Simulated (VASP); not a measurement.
Write the native input for VASP 6.6.1 that does the following.

```yaml
Task: single point
Functional: PBE
Potentials_or_basis: VASP PAW PBE potentials, release 64 (As)
Cutoff: 520 eV
k_mesh: 10 × 10 × 15
Occupations: fermi-dirac, width 0.1 eV
Spin: no spin polarisation
Dipole_correction: no
Further_INCAR_settings: ALGO = Normal; EDIFF = 1e-06; NBANDS = 14
```

The structure of As lies in POSCAR:

```
As
1.0
    4.6486748026      0.0000000000      0.0000000000
   -2.3243374013      4.0258704730      0.0000000000
    0.0000000000      0.0000000000      2.7097684783
As
3
Direct
    1.0000000000      1.0000000000      0.0000000000
    0.3333333333      0.6666666667      0.5000000000
    0.6666666667      0.3333333333      0.5000000000
```

This isn't the form of As at room conditions, which is rhombohedral.

The input as run:

INCAR

```
  PREC = Accurate
  ENCUT = 520
  EDIFF = 1E-6
  ISMEAR = -1
  SIGMA = 0.1
  LREAL = F
  LASPH = T
  NELM = 60
  ALGO = Normal
  ISIF = 2
  LWAVE = F
  LCHARG = T
  GGA = PE
  LELF = T
  LVHAR = T
  NBANDS = 14
```

KPOINTS

```
regular mesh
0
Gamma
  10 10 15
```

Potentials or basis: VASP PAW PBE potentials, release 64 (As).

Launch:

```sh
$ cat potpaw_PBE.64/As/POTCAR > POTCAR
$ mpirun -np 1 vasp_std > vasp.out
```

Results of the run:

```yaml
Pressure: 14.1 GPa
Band_gap_on_the_k_mesh: zero (an odd number of electrons rules out a gap without spin polarisation)
```

Caveat: the cell stands under pressure; an odd number of electrons without spin polarisation forces a metal; a magnetic or distorted state may lie lower.

Wall time 17 s on 1 thread of Intel(R) Xeon(R) 6975P-C (Granite Rapids), with other jobs on the host, peak memory 0.21 GiB.
